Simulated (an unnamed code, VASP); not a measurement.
**Two plane-wave programs on BaTiO3**

POSCAR

```
BaTiO3
1.0
    2.8276681575      1.6325549719      2.3177316080
   -2.8276681575      1.6325549719      2.3177316080
    0.0000000000     -3.2651099438      2.3177316080
Ba Ti O
1 1 3
Direct
    0.0000000000      0.0000000000      0.0000000000
    0.5140000000      0.5140000000      0.5140000000
    0.4916000000      0.4916000000      0.9815000000
    0.4916000000      0.9815000000      0.4916000000
    0.9815000000      0.4916000000      0.4916000000
```

File INCAR.step1:

```
  ALGO = Normal
  EDIFF = 1E-4
  ENCUT = 520
  GGA = PE
  ISMEAR = 1
  LASPH = True
  LCHARG = False
  LREAL = False
  LWAVE = True
  NBANDS = 28
  NELM = 60
  PREC = Accurate
  SIGMA = 0.15
```

File INCAR.step2:

```
  ALGO = Normal
  EDIFF = 1E-7
  ENCUT = 520
  ISIF = 2
  ISMEAR = 1
  ISTART = 1
  LASPH = True
  LCHARG = False
  LMIXTAU = True
  LREAL = False
  LWAVE = False
  METAGGA = R2SCAN
  NBANDS = 28
  NELM = 60
  PREC = Accurate
  SIGMA = 0.15
```

File KPOINTS:

```
k-points
0
Gamma
  6 6 6
```

Input for the unnamed code:

```yaml
crystal:
  lattice:
    - [2.8276681575, 1.6325549719, 2.317731608]
    - [-2.8276681575, 1.6325549719, 2.317731608]
    - [0.0, -3.2651099438, 2.317731608]
  atoms:
    - { symbol: Ba, position: [0.0, 0.0, 0.0] }
    - { symbol: Ti, position: [0.514, 0.514, 0.514] }
    - { symbol: O, position: [0.4916, 0.4916, 0.9815] }
    - { symbol: O, position: [0.4916, 0.9815, 0.4916] }
    - { symbol: O, position: [0.9815, 0.4916, 0.4916] }
basis:
  ecutwfc: 500
kpoints:
  mp_grid: { grid: [6, 6, 6] }
hamiltonian:
  xc: r2scan
scf:
  occupations: { method: methfessel_paxton, width: 0.15 }
output:
  forces: true
  stress: true
  eigenvalues: true
```

Alike in both runs: task single point; functional r2SCAN; k mesh 6 × 6 × 6; occupations methfessel-paxton of order 1, width 0.15 eV; no spin polarisation.

|  | VASP | unnamed code |
| --- | --- | --- |
| version | VASP 6.6.1 | unnamed code |
| potentials or method | VASP PAW PBE potentials, release 64 (Ba_sv, Ti_sv, O) | scalar-relativistic, plane waves, PAW |
| plane-wave cutoff (eV) | 520 | 500 |
| valence electrons in the cell | 40 | 40 |

|  | VASP | unnamed code | unnamed code less VASP |
| --- | --- | --- | --- |
| gap on the k mesh at the Fermi level (eV) | 2.75 | 2.77 | +0.023 |
| least direct gap on the mesh (eV) | 3.14 | 3.13 | -0.018 |
| pressure (GPa) | 3.9 | 1.9 | -2.00 |
| traceless stress, the component that is largest in VASP (GPa) | -0.18 | -0.11 | +0.078 |
| rms of the force components (eV/Å) | 0.095 | 0.053 | -0.0419 |

VASP's potentials were made for PBE, not for r2SCAN. Atom by atom the forces differ by 0.060 eV/Å (rms over components).

Neither program's run includes spin-orbit coupling.

Time and hardware:

- unnamed code: 14 s of wall time on 1 thread of an Intel Xeon Platinum 8259CL (Skylake/Cascade Lake), started by `dft run input.yaml --threads 1 --pin off --max-ram 2560MiB --backend cpu --events-out ev --progress --plain --runs-dir out`.

Each time is that of a single run on a host shared with other jobs, which can slow it. A time includes anything else that the run computed. The unnamed code was a development build.
